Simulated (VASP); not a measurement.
# Ti (P6mm) in VASP: single point with PBE

Aim: the single point of Ti with PBE.

All numbers are computed with VASP 6.6.1; they aren't measurements. Logs are shortened: lines on timing, memory, paths and dates and some standing lists are left out, and cuts for length are marked.

### 1 The cell of the first run

It takes space group P6mm (No. 183, hexagonal). The conventional cell has a = 4.567 Å, b = 4.567 Å, c = 2.826 Å, α = 90.00°, β = 90.00°, γ = 120.00°. Ti (site symmetry 6mm) has 14 Ti at 2.83 to 3.10 Å within 3.7 Å. Ti (site symmetry 3m) has 11 Ti at 2.64 to 3.10 Å within 3.5 Å.

### 2 Single point, PBE (one atom moved)

Input file INCAR:

```
PREC     = Accurate       # precision mode
ENCUT    = 550            # plane-wave cutoff, eV
EDIFF    = 1E-6           # SCF threshold, eV
ISMEAR   = 0              # smearing method
SIGMA    = 0.1            # smearing width, eV
LREAL    = F              # projectors in reciprocal space
LASPH    = T              # aspherical terms in the spheres
NELM     = 300            # most SCF steps
ALGO     = All            # electronic algorithm
ISIF     = 2              # what is computed and relaxed
LWAVE    = F              # write WAVECAR
LCHARG   = T              # write CHGCAR
GGA      = PE             # functional
LVHAR    = T            
NBANDS   = 25             # bands
GGA_COMPAT= F            
ISEARCH  = 1            
KPAR     = 4
```

Input file KPOINTS:

```
regular mesh
0
Gamma
  9 9 14
```

Input file POSCAR:

```
Ti
1.0
    4.5673748306      0.0000000000      0.0000000000
   -2.2836874153      3.9554626319      0.0000000000
    0.0000000000      0.0000000000      2.8262442700
Ti
3
Direct
    0.0000000000      0.0000000000      0.0796109531
    0.3333333333      0.6666666667      0.5000000000
    0.6666666667      0.3333333333      0.5000000000
```

Potentials or basis: VASP PAW PBE potentials, release 64 (Ti_sv).

Command:

```bash
cat potpaw_PBE.64/Ti_sv/POTCAR > POTCAR
mpirun -np 4 vasp_std > vasp.out
```

OUTCAR:

```text
PREC = Accurate
   ENCUT = 550
   EDIFF = 1E-6
   ISMEAR = 0
   LREAL = F
   LASPH = T
   NELM = 300
   ISIF = 2
   GGA = PE

 ion  position               nearest neighbor table
   1  0.000  0.000  0.080-   2 2.89   3 2.89   2 2.89   3 2.89   3 2.89   2 2.89
   2  0.333  0.667  0.500-   3 2.64   3 2.64   3 2.64   1 2.89   1 2.89   1 2.89
   3  0.667  0.333  0.500-   2 2.64   2 2.64   2 2.64   1 2.89   1 2.89   1 2.89

  LATTYP: Found a hexagonal cell.
 ALAT       =     4.5673748306
 C/A-ratio  =     0.6187896494

  Lattice vectors:

 A1 = (   4.5673748306,   0.0000000000,   0.0000000000)
 A2 = (  -2.2836874153,   3.9554626319,   0.0000000000)
 A3 = (   0.0000000000,   0.0000000000,   2.8262442700)

Analysis of symmetry for initial positions (statically):
=====================================================================
 Subroutine PRICEL returns:
 Original cell was already a primitive cell.

 Routine SETGRP: Setting up the symmetry group for a
 hexagonal supercell.

 Subroutine GETGRP returns: Found 12 space group operations
 (whereof 12 operations were pure point group operations)
 out of a pool of 24 trial point group operations.

The static configuration has the point symmetry C_6v.

Analysis of symmetry for dynamics (positions and initial velocities):
=====================================================================
 Subroutine PRICEL returns:
 Original cell was already a primitive cell.

 Routine SETGRP: Setting up the symmetry group for a
 hexagonal supercell.

 Subroutine GETGRP returns: Found 12 space group operations
 (whereof 12 operations were pure point group operations)
 out of a pool of 24 trial point group operations.

The dynamic configuration has the point symmetry C_6v.

 Subroutine INISYM returns: Found 12 space group operations
 (whereof 12 operations are pure point group operations),
 and found     1 'primitive' translations

----------------------------------------------------------------------------------------

                                     Primitive cell

  volume of cell :      51.0592

  direct lattice vectors                    reciprocal lattice vectors
     4.567374831  0.000000000  0.000000000     0.218944150  0.126407464  0.000000000
    -2.283687415  3.955462632  0.000000000     0.000000000  0.252814928  0.000000000
[... 85 lines left out ...]
   ENCUT  =  550.0 eV  40.42 Ry    6.36 a.u.   8.73  8.73  5.40*2*pi/ulx,y,z
   NELM   =    300;   NELMIN=  2; NELMDL= -5     # of ELM steps
   EDIFF  = 0.1E-05   stopping-criterion for ELM
   LREAL  =      F    real-space projection
   EDIFFG = 0.1E-04   stopping-criterion for IOM
   NSW    =      0    number of steps for IOM
   IBRION =     -1    ionic relax: 0-MD 1-quasi-New 2-CG
   NFREE  =      0    steps in history (QN), initial steepest desc. (CG)
   ISIF   =      2    stress and relaxation
   ISYM   =      2    0-nonsym 1-usesym 2-fastsym
   POTIM  = 0.5000    time-step for ionic-motion
   TEBEG  =    0.0;   TEEND  =   0.0 temperature during run
   PSTRESS=    0.0 pullay stress
   NELECT =      36.0000    total number of electrons
   NUPDOWN=      -1.0000    fix difference up-down
   EMIN   =  10.00;   EMAX   =-10.00  energy-range for DOS
   EFERMI =   0.00;   METHOD = LEGACY
   ISMEAR =     0;   SIGMA  =   0.10  broadening in eV -4-tet -1-fermi 0-gaus
   EFERMI_NEDOS =   21; number of points for ismear=-14 and -15
   IALGO  =     58    algorithm
   IMIX   =      4    mixing-type and parameters
     AMIX     =   0.40;   BMIX     =  1.00
     AMIX_MAG =   1.60;   BMIX_MAG =  1.00
  volume/ion in A,a.u.               =      17.02       114.85
  Fermi-wavevector in a.u.,A,eV,Ry     =   1.457084  2.753489 28.886426  2.123092
  Thomas-Fermi vector in A             =   2.573926
   LORBIT       =      0    0 simple, 1 ext, 2 COOP (PROOUT), +10 PAW based schemes
   GGA     = PE    functional components
   LHFCALC =     F    Hartree Fock is set to
   AEXX    =    0.0000 exact exchange contribution
   IVDW    =     0    specifies the selected vdW correction
   LEPSILON=     F    determine dielectric tensor
   LRPA    =     F    only Hartree local field effects (RPA)
 non-spin polarized calculation
 Gauss-broadening in eV      SIGMA  =   0.10
  energy-cutoff  :      550.00
  volume of cell :       51.06
 maximum number of plane-waves:      1529
 NGX is ok and might be reduce to    36

 number of electron      35.9999990 magnetization

 Free energy of the ion-electron system (eV)
  ---------------------------------------------------
  ext. energy  EPLUGINS =         0.00000000
  ---------------------------------------------------
  free energy    TOTEN  =       -23.38830462 eV

  energy without entropy =      -23.37389368  energy(sigma->0) =      -23.38109915

 E-fermi :   8.4032     XC(G=0): -11.5876

 val. band max:        8.3799072494   @ k =   0.4444   0.1111   0.1429
 cond. band min:       8.4168173230   @ k =   0.3333   0.2222   0.4286
 fundamental gap:      0.0369100736
 Fermi energy:         8.4032185297

 k-point     1 :       0.0000    0.0000    0.0000
  band No.  band energies     occupation
      1     -48.4200      2.00000
      2     -48.1661      2.00000
      3     -48.0019      2.00000
      4     -24.7431      2.00000
      5     -24.7431      2.00000
      6     -24.6390      2.00000
[... 661 lines left out ...]
     24      10.3795      0.00000
     25      11.2935      0.00000

 [... further k-points ...]

------------------------ aborting loop because EDIFF is reached ----------------------------------------

  FORCE on cell =-STRESS in cart. coord.  units (eV):
  Direction    XX          YY          ZZ          XY          YZ          ZX
  --------------------------------------------------------------------------------------
  -------------------------------------------------------------------------------------
  Total        0.4456648      0.4456648      0.3106968      0.0000000      0.0000000      0.0000000
  in kB       13.9844459     13.9844459      9.7493055      0.0000000      0.0000000      0.0000000
  external PRESSURE =      12.5727324 kB  Pullay stress =       0.0000000 kB

 VOLUME and BASIS-vectors are now :
 -----------------------------------------------------------------------------
  energy-cutoff  :      550.00
  volume of cell :       51.06
      direct lattice vectors                 reciprocal lattice vectors
     4.567374831  0.000000000  0.000000000     0.218944150  0.126407464  0.000000000
    -2.283687415  3.955462632  0.000000000     0.000000000  0.252814928  0.000000000
     0.000000000  0.000000000  2.826244270     0.000000000  0.000000000  0.353826458

 POSITION                                       TOTAL-FORCE (eV/Angst)
 -----------------------------------------------------------------------------------
      0.00000      0.00000      0.22500        -0.000000     -0.000000     -1.204665
     -0.00000      2.63698      1.41312        -0.000000     -0.000000      0.602333
      2.28369      1.31849      1.41312         0.000000      0.000000      0.602333
 -----------------------------------------------------------------------------------
    total drift:                                0.000000      0.000000      0.000802

  FREE ENERGIE OF THE ION-ELECTRON SYSTEM (eV)
  ---------------------------------------------------
  free  energy   TOTEN  =       -23.3883046220 eV

  energy  without entropy=      -23.3738961576  energy(sigma->0) =      -23.38110039
```

OSZICAR:

```text
N       E                     dE             d eps       ncg     rms           ort
DAV:   1     0.430605965353E+03    0.43061E+03   -0.19576E+04  2400   0.196E+03
DAV:   2     0.251803334504E+02   -0.40543E+03   -0.39839E+03  2400   0.528E+02
DAV:   3    -0.225161555781E+02   -0.47696E+02   -0.46643E+02  2400   0.151E+02
DAV:   4    -0.262661043868E+02   -0.37499E+01   -0.37296E+01  2400   0.399E+01
DAV:   5    -0.264479898920E+02   -0.18189E+00   -0.18181E+00  2400   0.770E+00
SDA:   6    -0.190114248478E+02    0.74366E+01   -0.18181E+00  2400   0.276E+02   0.000E+00
CGA:   7    -0.224301136794E+02   -0.34187E+01   -0.34094E+01  2400   0.288E+01  -0.148E-01
CGA:   8    -0.231903966448E+02   -0.76028E+00   -0.76500E+00  2400   0.587E+00  -0.447E-01
CGA:   9    -0.232954423386E+02   -0.10505E+00   -0.10503E+00  2400   0.276E+00  -0.486E-03
CGA:  10    -0.233461256057E+02   -0.50683E-01   -0.50508E-01  2400   0.195E+00  -0.455E-02
CGA:  11    -0.233739759534E+02   -0.27850E-01   -0.27802E-01  2400   0.389E-01  -0.410E-03
CGA:  12    -0.233833379690E+02   -0.93620E-02   -0.93755E-02  2400   0.119E-01  -0.221E-03
[... 17 lines left out ...]
CGA:  30    -0.233883041400E+02   -0.11617E-05   -0.11806E-05  2400   0.237E-05  -0.108E-06
CGA:  31    -0.233883046220E+02   -0.48197E-06   -0.47831E-06  2400   0.322E-05  -0.807E-07
   1 F= -.23388305E+02 E0= -.23381100E+02  d E =-.144085E-01
```

stdout:

```text
POSCAR found type information on POSCAR Ti
 POSCAR found :  1 types and       3 ions
 scaLAPACK will be used
 LDA part: xc-table for (Slater+PW92), standard interpolation
 POSCAR, INCAR and KPOINTS ok, starting setup
 FFT: planning ... GRIDC
[... 49 lines left out ...]
 gam= 1.834 trial= 0.473  step=  0.2915 mean=  0.4725
 gam= 0.414 g(H,U,f)=  0.292E-05 0.146E-06 0.100E-07 ort(H,U,f) =-0.447E-07-0.352E-06-0.128E-07
 gam= 0.414 trial= 0.454  step=  0.8138 mean=  0.4544
 gam= 0.773 g(H,U,f)=  0.207E-05 0.281E-06 0.227E-07 ort(H,U,f) = 0.214E-07-0.113E-06-0.168E-07
 gam= 0.773 trial= 0.490  step=  0.4177 mean=  0.4904
 gam= 1.355 g(H,U,f)=  0.171E-05 0.143E-05 0.760E-07 ort(H,U,f) = 0.412E-06-0.468E-06-0.244E-07
 gam= 1.355 trial= 0.483  step=  0.3123 mean=  0.4831
 final diagonalization occupied
```

It took 50 s on 4 MPI ranks of Intel Xeon 6975P-C (Granite Rapids), shared host; peak memory 0.34 GiB.

Results:

* Free energy: -23.3883 eV
* Pressure: 1.3 GPa
* Largest force: 1.205 eV/Å
* Band gap on the k mesh: zero (bands 18 and 19 overlap by 0.24 eV)

Forces on the atoms (eV/Å):
```
Ti   0.000  0.000 -1.205
Ti   0.000  0.000  0.602
Ti   0.000  0.000  0.602
```

Caveat: the cell differs from its parent crystal (one atom moved); forces of over 1 eV/Å act on the atoms, so gaps and moduli don't describe the material at rest.

The gap in the log of VASP goes by the Fermi energy; the results here count the filled bands.